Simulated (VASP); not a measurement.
The system is HfB.

```
Hf B
1.0
     3.49000    0.00000    0.00000
    -1.74500    3.02243    0.00000
     0.00000    0.00000    5.69917
Hf B
2 2
Cartesian
  0.0000 2.0150 0.0000
  1.7450 1.0075 2.8496
  0.0000 2.0150 2.1372
  1.7450 1.0075 4.9868
```

| Property | Result |
| --- | --- |
| Program | VASP 6.6.1 |
| Task | relaxation of cell and atoms |
| Functional | LDA |
| Potentials or basis | VASP PAW LDA potentials, release 64 (Hf_pv, B) |
| Cutoff | 500 eV |
| k mesh | 7 × 7 × 4 |
| Occupations | methfessel-paxton, width 0.1 eV |
| Spin | no spin polarisation |

At the start: pressure 18.4 GPa; volume 15.03 Å³/atom.

How do energy, volume and symmetry change on relaxing?

Over 32 steps the energy falls by 441.2 meV/atom and the volume is 16.38 Å³/atom (+9.0 %); space group P6_3mc (No. 186, to 0.1 Å) before, P6_3/mmc (No. 194, to 0.1 Å).

Step by step:
| step | energy change (eV) | largest force (eV/Å) | pressure (GPa) | volume (Å³) |
| --- | --- | --- | --- | --- |
| 1 | 0.0000 | 0.6720 | 18.36 | 60.12 |
| 2 | -0.1477 | 0.0787 | -11.78 | 76.37 |
| 3 | -0.4583 | 0.2970 | -1.15 | 68.39 |
| 4 | -0.4584 | 0.3029 | -0.84 | 68.22 |
| 5 | -0.5389 | 0.5882 | -0.96 | 68.10 |
| 6 | -0.7688 | 1.6594 | -0.36 | 67.43 |
| 7 | -0.6684 | 4.0843 | 8.41 | 64.55 |
| 8 | -0.7574 | 3.6061 | 5.42 | 65.50 |
| 9 | -0.7636 | 3.6047 | 5.44 | 65.50 |
| 10 | -0.7814 | 3.5971 | 5.47 | 65.51 |
| 11 | -0.8147 | 3.5676 | 5.47 | 65.52 |
| 12 | -0.8717 | 3.4545 | 5.23 | 65.52 |
| 13 | -0.9297 | 3.2670 | 6.17 | 65.43 |
| 14 | -0.9853 | 3.0828 | 5.61 | 65.53 |
| 15 | -1.1335 | 2.6290 | 4.10 | 65.83 |
| 16 | -1.3647 | 1.9234 | 1.61 | 66.44 |
| 17 | -1.6337 | 0.9642 | -2.23 | 67.65 |
| 18 | -1.6316 | 0.2676 | -7.96 | 70.04 |
| 19 | -1.6978 | 0.1597 | -5.86 | 68.99 |
| 20 | -1.7011 | 0.2880 | -5.22 | 68.70 |
| 21 | -1.7231 | 0.2459 | -4.20 | 68.07 |
| 22 | -1.7605 | 0.1044 | -0.90 | 66.19 |
| 23 | -1.7629 | 0.0512 | 0.31 | 65.56 |
| 24 | -1.7629 | 0.0566 | 0.18 | 65.62 |
| 25 | -1.7635 | 0.0432 | 0.13 | 65.63 |
| 26 | -1.7645 | 0.0033 | -0.03 | 65.65 |
| 27 | -1.7641 | 0.0751 | -0.32 | 65.68 |
| 28 | -1.7648 | 0.0276 | -0.14 | 65.66 |
| 29 | -1.7649 | 0.0215 | -0.05 | 65.60 |
| 30 | -1.7649 | 0.0071 | 0.17 | 65.46 |
| 31 | -1.7650 | 0.0107 | 0.11 | 65.50 |
| 32 | -1.7650 | 0.0023 | 0.01 | 65.54 |

Final structure:
```cif
data_structure
_symmetry_space_group_name_H-M 'P 1'
_symmetry_Int_Tables_number 1
_cell_length_a 4.0178
_cell_length_b 4.0178
_cell_length_c 4.6880
_cell_angle_alpha 90.000
_cell_angle_beta 90.000
_cell_angle_gamma 120.000
_cell_volume 65.54
loop_
_atom_site_label
_atom_site_type_symbol
_atom_site_fract_x
_atom_site_fract_y
_atom_site_fract_z
_atom_site_occupancy
Hf1 Hf 0.33333 0.66667 0.93747 1
Hf2 Hf 0.66667 0.33333 0.43747 1
B1 B 0.33333 0.66667 0.43753 1
B2 B 0.66667 0.33333 0.93753 1
```

Caveat: a cell axis changed by over 15 % at a fixed basis, so the end point is rough.

The LDA cell relaxation behind this (4 atoms in its input) took 3.6 min of wall time on one MPI rank of Intel Xeon 8481C. Launch command: `mpirun -np 1 vasp_std > vasp.out`. The host was shared with other jobs.
